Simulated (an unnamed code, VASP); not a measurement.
## GaN: VASP beside the unnamed code

File INCAR:

```
SYSTEM = GaN
  PREC = Accurate
  ENCUT = 520
  EDIFF = 1E-7
  ISMEAR = 0
  SIGMA = 0.02
  LREAL = .False.
  LASPH = .True.
  NELM = 120
  ALGO = Normal
  ISIF = 2
  LWAVE = .False.
  LCHARG = .False.
  GGA = CA
  IBRION = 2
  NSW = 60
  EDIFFG = -0.002
  GGA_COMPAT = .False.
  NELMIN = 4
```

KPOINTS

```
regular mesh
0
Gamma
  9 9 6
  0 0 0
```

The input POSCAR:

```
GaN
1.0
    3.0760051598      0.0000000000      0.0000000000
   -1.5380025799      2.6638986105      0.0000000000
    0.0000000000      0.0000000000      5.2123021921
Ga N
2 2
Direct
    0.3333333333      0.6666666667      0.0003133113
    0.6666666667      0.3333333333      0.5003133113
    0.3333333333      0.6666666667      0.3766866887
    0.6666666667      0.3333333333      0.8766866887
```

Input for the unnamed code:

```yaml
crystal:
  lattice:
    - [3.0760051598, 0.0, 0.0]
    - [-1.5380025799, 2.6638986105, 0.0]
    - [0.0, 0.0, 5.2123021921]
  atoms:
    - { symbol: Ga, position: [0.3333333333, 0.6666666667, 0.0003133113] }
    - { symbol: Ga, position: [0.6666666667, 0.3333333333, 0.5003133113] }
    - { symbol: "N", position: [0.3333333333, 0.6666666667, 0.3766866887] }
    - { symbol: "N", position: [0.6666666667, 0.3333333333, 0.8766866887] }
basis:
  ecutwfc: 420
kpoints:
  mp_grid: { grid: [9, 9, 6] }
hamiltonian:
  xc: lda
  pseudopotentials: { kind: paw, paw: { folder: soft_1 } }
scf:
  occupations: { method: gaussian, width: 0.02 }
output:
  forces: true
  stress: true
  eigenvalues: true
relax:
  adjacent_minimum: "off"
  f_tol: 0.002
  max_steps: 40
```

Change from the starting cell: strained cell.

Alike in both runs: task relaxation of the atoms; functional LDA; k mesh 9 × 9 × 6; occupations gaussian, width 0.02 eV; no spin polarisation.

```csv
,VASP,unnamed code
version,VASP 6.6.1,unnamed code
potentials or method,"VASP PAW LDA potentials, release 64 (Ga_d, N)","scalar-relativistic, plane waves, PAW"
plane-wave cutoff (eV),520,420
valence electrons in the cell,36,36
```

|  | VASP | unnamed code | unnamed code less VASP |
| --- | --- | --- | --- |
| gap on the k mesh at the Fermi level, each at its own relaxed structure (eV) | 2.17 | 2.16 | -0.008 |

The unnamed code warns that its potentials were made for another functional, while VASP's fit it. LDA's correlation is that of Perdew and Zunger in VASP and of Perdew and Wang (1992) in the unnamed code. The unnamed code's warnings: stress scf threshold loose.

Run times:

- unnamed code: 3.5 s of wall time on 4 threads of an Intel Xeon Platinum 8488C (Sapphire Rapids), started by `dft run input.yaml --threads 4 --pin off --max-ram 10240MiB --backend cpu --events-out ev --progress --plain --runs-dir out`.

Each run was timed once on a shared host, so it is rough. The unnamed code's time covers its whole relaxation, of 4 steps. The unnamed code was a development build.
